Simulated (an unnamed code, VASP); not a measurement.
Given: the input of a run of VASP 6.6.1 on Sb.

File INCAR:

```
PREC = Accurate
ENCUT = 600
EDIFF = 1E-6
ISMEAR = -1
SIGMA = 0.05
LREAL = False
LASPH = True
NELM = 60
ALGO = Normal
ISIF = 3
LWAVE = False
LCHARG = False
GGA = B5
ALDAX = 1.0
AGGAX = 1.0
AGGAC = 1.0
ALDAC = 0.0
IBRION = 2
NSW = 60
EDIFFG = -0.01
```

File KPOINTS:

```
Automatic mesh
0
Gamma
  10 10 10
```

Contents of POSCAR:

```
Sb
1.0
   -1.8713408863      1.8713408863      1.8713408863
    1.8713408863     -1.8713408863      1.8713408863
    1.8713408863      1.8713408863     -1.8713408863
Sb
1
Direct
    0.0000000000      0.0000000000      0.0000000000
```

Potentials or basis: VASP PAW PBE potentials, release 64 (Sb).

Run with:

```sh
$ cat potpaw_PBE.64/Sb/POTCAR > POTCAR
$ mpirun -np 1 vasp_std > vasp.out
```

Q: Translate it to the unnamed code. Potentials there: unnamed-code PAW.

A: As run (the cutoff follows the program's own potentials):

The input input.yaml:

```yaml
crystal:
  lattice:
    - [-1.8713408863, 1.8713408863, 1.8713408863]
    - [1.8713408863, -1.8713408863, 1.8713408863]
    - [1.8713408863, 1.8713408863, -1.8713408863]
  atoms:
    - { symbol: Sb, position: [0.0, 0.0, 0.0] }
hamiltonian:
  xc: blyp
  pseudopotentials: { kind: paw }
kpoints:
  mp_grid: { grid: [10, 10, 10] }
scf:
  occupations: { method: fermi_dirac, width: 0.05 }
output:
  forces: true
  stress: true
  eigenvalues: true
relax:
  f_tol: 0.01
  max_steps: 40
  cell: { stress_tol: 0.05 }
```

Potentials or basis: unnamed-code PAW.

The run is started by

```sh
$ dft run input.yaml --threads 2 --pin off --max-ram 5632MiB --backend cpu --events-out ev --progress --plain --runs-dir out
```

Both were run:

|  | VASP | unnamed code | unnamed code less VASP |
| --- | --- | --- | --- |
| gap on the k mesh at the Fermi level, each at its own relaxed structure (eV) | none | none | - |
| relaxed volume (Å³/atom) | 30.37 | 30.28 | -0.082 |
| relaxed cell length with the largest relative difference (Å) | 3.404 | 3.401 | -0.0031 |

VASP's potentials were made for PBE, not for BLYP. A gap of «none» marks a metal or a gap that the smearing closes. VASP's potentials hold 5 valence electrons a cell and the unnamed code's 15, so a difference there can come from the potentials and not from the codes.

Neither program's run includes spin-orbit coupling. Noted on VASP's run: the volume moved by over 15 %. Noted on the unnamed code's run: the volume moved by over 15 %; the plane-wave basis is chosen anew once the cell has moved, so the energies of steps on either side of that aren't comparable.

Run times:

- unnamed code: 2.2 s of wall time on 2 threads of an AMD EPYC 7R32 (Zen 2), started by `dft run input.yaml --threads 2 --pin off --max-ram 5632MiB --backend cpu --events-out ev --progress --plain --runs-dir out`.

Each time is that of a single run on a shared host, so it is rough. The unnamed code's time covers its whole relaxation, of 4 steps. The unnamed code was a development build. These times show the scale of the cost.
